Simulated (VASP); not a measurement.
# MoS2 (P-3m1) in VASP: single point with PBEsol

Aim: the single point of MoS2 with PBEsol.

Program: VASP 6.6.1. These are calculated values, not measurements. Logs are shortened: lines on timing, memory, paths and dates and some standing lists are left out, and cuts for length are marked.

## (1) The cell of the first run

It takes space group P-3m1 (No. 164, trigonal). The conventional cell has a = 3.227 Å, b = 3.227 Å, c = 6.312 Å, α = 90.00°, β = 90.00°, γ = 120.00°. Mo (site symmetry -3m) has 6 S at 2.42 Å and 6 Mo at 3.23 Å within 3.3 Å. S (site symmetry 3m) has 3 Mo at 2.42 Å and 6 S at 3.23 Å within 3.3 Å.

## (2) Single point, PBEsol

File INCAR:

```
PREC = Accurate
ENCUT = 500
EDIFF = 1E-6
ISMEAR = -1
SIGMA = 0.1
LREAL = F
LASPH = T
NELM = 120
ALGO = Normal
ISIF = 2
LWAVE = F
LCHARG = F
GGA = PS
NBANDS = 64
GGA_COMPAT = F
```

File KPOINTS:

```
Automatic mesh
0
Gamma
  3 3 3
```

File POSCAR:

```
MoS2
1.0
    6.4549300000      0.0000000000      0.0000000000
   -3.2274650000      5.5901333597      0.0000000000
    0.0000000000      0.0000000000      6.3124730000
Mo S
4 8
Direct
    0.0000000000      0.0000000000      0.5000000000
    0.0000000000      0.5000000000      0.5000000000
    0.5000000000      0.0000000000      0.5000000000
    0.5000000000      0.5000000000      0.5000000000
    0.1666666667      0.3333333333      0.2553200000
    0.3333333333      0.1666666667      0.7446800000
    0.1666666667      0.8333333333      0.2553200000
    0.3333333333      0.6666666667      0.7446800000
    0.6666666667      0.3333333333      0.2553200000
    0.8333333333      0.1666666667      0.7446800000
    0.6666666667      0.8333333333      0.2553200000
    0.8333333333      0.6666666667      0.7446800000
```

Potentials or basis: VASP PAW PBE potentials, release 64 (Mo_sv, S).

Command:

```bash
> cat potpaw_PBE.64/Mo_sv/POTCAR potpaw_PBE.64/S/POTCAR > POTCAR
> mpirun -np 1 vasp_std > vasp.out
```

OUTCAR:

```text
PREC = Accurate
   ENCUT = 500
   EDIFF = 1E-6
   ISMEAR = -1
   LREAL = F
   LASPH = T
   NELM = 120
   ISIF = 2
   GGA = PS

 ion  position               nearest neighbor table
   1  0.000  0.000  0.500-   6 2.42  11 2.42   5 2.42  12 2.42   7 2.42  10 2.42   3 3.23   3 3.23
                             4 3.23   2 3.23   2 3.23   4 3.23
   2  0.000  0.500  0.500-   8 2.42   9 2.42   7 2.42  10 2.42   5 2.42  12 2.42   4 3.23   4 3.23
                             1 3.23   1 3.23   3 3.23   3 3.23
   3  0.500  0.000  0.500-   7 2.42  10 2.42   9 2.42   8 2.42   6 2.42  11 2.42   1 3.23   1 3.23
                             4 3.23   4 3.23   2 3.23   2 3.23
   4  0.500  0.500  0.500-   5 2.42  12 2.42  11 2.42   6 2.42   8 2.42   9 2.42   2 3.23   2 3.23
                             3 3.23   3 3.23   1 3.23   1 3.23
   5  0.167  0.333  0.255-   4 2.42   1 2.42   2 2.42
   6  0.333  0.167  0.745-   1 2.42   4 2.42   3 2.42
   7  0.167  0.833  0.255-   3 2.42   2 2.42   1 2.42
   8  0.333  0.667  0.745-   2 2.42   3 2.42   4 2.42
   9  0.667  0.333  0.255-   2 2.42   3 2.42   4 2.42
  10  0.833  0.167  0.745-   3 2.42   2 2.42   1 2.42
  11  0.667  0.833  0.255-   1 2.42   4 2.42   3 2.42
  12  0.833  0.667  0.745-   4 2.42   1 2.42   2 2.42

  LATTYP: Found a hexagonal cell.
 ALAT       =     6.4549300000
 C/A-ratio  =     0.9779305120

  Lattice vectors:

 A1 = (   6.4549300000,   0.0000000000,   0.0000000000)
 A2 = (  -3.2274650000,   5.5901333597,   0.0000000000)
 A3 = (   0.0000000000,   0.0000000000,   6.3124730000)

Analysis of symmetry for initial positions (statically):
=====================================================================
 Subroutine PRICEL returns following result:

  LATTYP: Found a hexagonal cell.
 ALAT       =     3.2274650000
 C/A-ratio  =     1.9558610241

  Lattice vectors:

 A1 = (   3.2274650000,   0.0000000000,   0.0000000000)
 A2 = (  -1.6137325000,   2.7950666799,   0.0000000000)
 A3 = (   0.0000000000,   0.0000000000,   6.3124730000)

   4 primitive cells build up your supercell.

 Routine SETGRP: Setting up the symmetry group for a
 hexagonal supercell.

 Subroutine GETGRP returns: Found 12 space group operations
 (whereof 12 operations were pure point group operations)
 out of a pool of 24 trial point group operations.

The static configuration has the point symmetry D_3d.

Analysis of symmetry for dynamics (positions and initial velocities):
=====================================================================
 Subroutine PRICEL returns following result:

  LATTYP: Found a hexagonal cell.
 ALAT       =     3.2274650000
 C/A-ratio  =     1.9558610241

  Lattice vectors:

 A1 = (   3.2274650000,   0.0000000000,   0.0000000000)
 A2 = (  -1.6137325000,   2.7950666799,   0.0000000000)
 A3 = (   0.0000000000,   0.0000000000,   6.3124730000)

   4 primitive cells build up your supercell.

 Routine SETGRP: Setting up the symmetry group for a
 hexagonal supercell.

 Subroutine GETGRP returns: Found 12 space group operations
 (whereof 12 operations were pure point group operations)
 out of a pool of 24 trial point group operations.

The dynamic configuration has the point symmetry D_3d.

 Subroutine INISYM returns: Found 12 space group operations
 (whereof 12 operations are pure point group operations),
 and found     4 'primitive' translations

----------------------------------------------------------------------------------------

                                     Primitive cell

  volume of cell :      56.9447

  direct lattice vectors                    reciprocal lattice vectors
     3.227465000  0.000000000  0.000000000     0.309840695  0.178886609  0.000000000
    -1.613732500  2.795066680  0.000000000     0.000000000  0.357773218  0.000000000
     0.000000000  0.000000000  6.312473000     0.000000000  0.000000000  0.158416519

  length of vectors
     3.227465000  3.227465000  6.312473000     0.357773218  0.357773218  0.158416519

  position of ions in fractional coordinates (direct lattice)
     0.000000000  0.000000000  0.500000000
     0.333333333  0.666666667  0.255320000
     0.666666667  0.333333333  0.744680000

  ion indices of the primitive-cell ions
   primitive index   ion index
                 1           1
                 2           7
                 3          10

----------------------------------------------------------------------------------------

 KPOINTS: Automatic mesh

Automatic generation of k-mesh.
 Grid dimensions read from file:
 generate k-points for:    3    3    3

 Generating k-lattice:

  Cartesian coordinates                     Fractional coordinates (reciprocal lattice)
     0.051640116  0.029814435  0.000000000     0.333333333  0.000000000  0.000000000
     0.000000000  0.059628870  0.000000000     0.000000000  0.333333333  0.000000000
     0.000000000  0.000000000  0.052805506     0.000000000  0.000000000  0.333333333

  Length of vectors
     0.059628870  0.059628870  0.052805506

  Shift w.r.t. Gamma in fractional coordinates (k-lattice)
     0.000000000  0.000000000  0.000000000

 Subroutine IBZKPT returns following result:
 ===========================================

 Found      7 irreducible k-points:

 Following reciprocal coordinates:
            Coordinates               Weight
  0.000000  0.000000  0.000000      1.000000
  0.333333  0.000000  0.000000      6.000000
  0.333333  0.333333  0.000000      2.000000
  0.000000  0.000000  0.333333      2.000000
  0.333333  0.000000  0.333333      6.000000
  0.000000  0.333333  0.333333      6.000000
  0.333333  0.333333  0.333333      4.000000
   k-points           NKPTS =      7   k-points in BZ     NKDIM =      7   number of bands    NBANDS=     64
   number of dos      NEDOS =    301   number of ions     NIONS =     12
   total plane-waves  NPLWV = 110592
   dimension x,y,z NGX =    48 NGY =   48 NGZ =   48
   dimension x,y,z NGXF=    96 NGYF=   96 NGZF=   96
   ions per type =               4   8
   NGX,Y,Z   is equivalent  to a cutoff of  12.36, 12.36, 12.64 a.u.
   NGXF,Y,Z  is equivalent  to a cutoff of  24.72, 24.72, 25.28 a.u.
 SYSTEM =  unknown system
   PREC   = accura    normal or accurate (medium, high low for compatibility)
   ISTART =      0    job   : 0-new  1-cont  2-samecut
   ICHARG =      2    charge: 1-file 2-atom 10-const
   ISPIN  =      1    spin polarized calculation?
   LNONCOLLINEAR =      F non collinear calculations
   LSORBIT =      F    spin-orbit coupling
   LASPH  =      T    aspherical Exc in radial PAW
   ENCUT  =  500.0 eV  36.75 Ry    6.06 a.u.  11.77 11.77 11.51*2*pi/ulx,y,z
   NELM   =    120;   NELMIN=  2; NELMDL= -5     # of ELM steps
   EDIFF  = 0.1E-05   stopping-criterion for ELM
   LREAL  =      F    real-space projection
   EDIFFG = 0.1E-04   stopping-criterion for IOM
   NSW    =      0    number of steps for IOM
   IBRION =     -1    ionic relax: 0-MD 1-quasi-New 2-CG
   NFREE  =      0    steps in history (QN), initial steepest desc. (CG)
   ISIF   =      2    stress and relaxation
   ISYM   =      2    0-nonsym 1-usesym 2-fastsym
   POTIM  = 0.5000    time-step for ionic-motion
   TEBEG  =    0.0;   TEEND  =   0.0 temperature during run
   PSTRESS=    0.0 pullay stress
   NELECT =     104.0000    total number of electrons
   NUPDOWN=      -1.0000    fix difference up-down
   EMIN   =  10.00;   EMAX   =-10.00  energy-range for DOS
   EFERMI =   0.00;   METHOD = LEGACY
   ISMEAR =    -1;   SIGMA  =   0.10  broadening in eV -4-tet -1-fermi 0-gaus
   EFERMI_NEDOS =   21; number of points for ismear=-14 and -15
   IALGO  =     38    algorithm
   IMIX   =      4    mixing-type and parameters
     AMIX     =   0.40;   BMIX     =  1.00
     AMIX_MAG =   1.60;   BMIX_MAG =  1.00
  volume/ion in A,a.u.               =      18.98       128.09
  Fermi-wavevector in a.u.,A,eV,Ry     =   1.260612  2.382212 21.621607  1.589143
  Thomas-Fermi vector in A             =   2.394113
   LORBIT       =      0    0 simple, 1 ext, 2 COOP (PROOUT), +10 PAW based schemes
   GGA     = PS    functional components
   LHFCALC =     F    Hartree Fock is set to
   AEXX    =    0.0000 exact exchange contribution
   IVDW    =     0    specifies the selected vdW correction
   LEPSILON=     F    determine dielectric tensor
   LRPA    =     F    only Hartree local field effects (RPA)
 non-spin polarized calculation
  energy-cutoff  :      500.00
  volume of cell :      227.78
 maximum number of plane-waves:      5837
 NGX is ok and might be reduce to    48

 number of electron     104.0000002 magnetization

 Free energy of the ion-electron system (eV)
  ---------------------------------------------------
  ext. energy  EPLUGINS =         0.00000000
  ---------------------------------------------------
  free energy    TOTEN  =       -90.42654858 eV

  energy without entropy =      -90.31698599  energy(sigma->0) =      -90.37176728

 E-fermi :   6.7340     XC(G=0): -10.6230

 val. band max:        6.6064709088   @ k =   0.0000   0.0000   0.3333
 cond. band min:       6.9416285537   @ k =   0.3333   0.3333   0.3333
 fundamental gap:      0.3351576449
 Fermi energy:         6.7340109712

 k-point     1 :       0.0000    0.0000    0.0000
  band No.  band energies     occupation
      1     -54.8772      2.00000
      2     -54.8455      2.00000
      3     -54.8455      2.00000
      4     -54.8455      2.00000
      5     -29.2380      2.00000
      6     -29.2380      2.00000
[... 56 lines left out ...]
     63      10.4787      0.00000
     64      10.4825      0.00000

 k-point     2 :       0.3333    0.0000    0.0000
  band No.  band energies     occupation
      1     -54.8693      2.00000
      2     -54.8534      2.00000
      3     -54.8455      2.00000
      4     -54.8455      2.00000
      5     -29.1962      2.00000
      6     -29.1962      2.00000
[... 391 lines left out ...]
     63       9.2052      0.00000
     64      10.0792      0.00000

------------------------ aborting loop because EDIFF is reached ----------------------------------------

  FORCE on cell =-STRESS in cart. coord.  units (eV):
  Direction    XX          YY          ZZ          XY          YZ          ZX
  --------------------------------------------------------------------------------------
  -------------------------------------------------------------------------------------
  Total       -6.5414412     -6.5414412     -1.2661966      0.0000000      0.0000000      0.0000000
  in kB      -46.0119653    -46.0119653     -8.9063237      0.0000000      0.0000000      0.0000000
  external PRESSURE =     -33.6434181 kB  Pullay stress =       0.0000000 kB

 VOLUME and BASIS-vectors are now :
 -----------------------------------------------------------------------------
  energy-cutoff  :      500.00
  volume of cell :      227.78
      direct lattice vectors                 reciprocal lattice vectors
     6.454930000  0.000000000  0.000000000     0.154920348  0.089443304  0.000000000
    -3.227465000  5.590133360  0.000000000     0.000000000  0.178886609  0.000000000
     0.000000000  0.000000000  6.312473000     0.000000000  0.000000000  0.158416519

 POSITION                                       TOTAL-FORCE (eV/Angst)
 -----------------------------------------------------------------------------------
      0.00000      0.00000      3.15624         0.000000     -0.000000      0.000000
     -1.61373      2.79507      3.15624         0.000000     -0.000000      0.000000
      3.22747      0.00000      3.15624         0.000000     -0.000000      0.000000
      1.61373      2.79507      3.15624         0.000000     -0.000000      0.000000
      0.00000      1.86338      1.61170         0.000000      0.000000     -0.003271
      1.61373      0.93169      4.70077        -0.000000     -0.000000      0.003271
     -1.61373      4.65844      1.61170         0.000000     -0.000000     -0.003271
     -0.00000      3.72676      4.70077        -0.000000     -0.000000      0.003271
      3.22747      1.86338      1.61170         0.000000      0.000000     -0.003271
      4.84120      0.93169      4.70077        -0.000000      0.000000      0.003271
      1.61373      4.65844      1.61170         0.000000      0.000000     -0.003271
      3.22746      3.72676      4.70077        -0.000000     -0.000000      0.003271
 -----------------------------------------------------------------------------------
    total drift:                                0.000000     -0.000000     -0.000000

  FREE ENERGIE OF THE ION-ELECTRON SYSTEM (eV)
  ---------------------------------------------------
  free  energy   TOTEN  =       -90.4265485819 eV

  energy  without entropy=      -90.3169859851  energy(sigma->0) =      -90.37176728
```

Wall time 1.8 min (1 thread of AMD EPYC 7R43 (Zen 3), shared host); peak memory 0.31 GiB.

What came out:

```
Free energy            : -90.4265 eV
Pressure               : -3.4 GPa
Largest force          : 0.003 eV/Å
Band gap on the k mesh : zero (bands 52 and 53 overlap by 0.70 eV)
```

Forces on the atoms (eV/Å):
```
Mo   0.000  0.000  0.000
Mo   0.000  0.000  0.000
Mo   0.000  0.000  0.000
Mo   0.000  0.000  0.000
S    0.000  0.000 -0.003
S    0.000  0.000  0.003
S    0.000  0.000 -0.003
S    0.000  0.000  0.003
S    0.000  0.000 -0.003
S    0.000  0.000  0.003
S    0.000  0.000 -0.003
S    0.000  0.000  0.003
```

Caveat: the k points lie up to 0.37 Å⁻¹ apart, too coarse for converged energies and pressures of a metal; the PAW data sets were made with another functional, which shifts forces and pressure a little; this functional lacks dispersion, which binds layers or chains, so the pressure and a relaxed spacing across them are unreliable.

The gap in the log of VASP goes by the Fermi energy; the results here count the filled bands.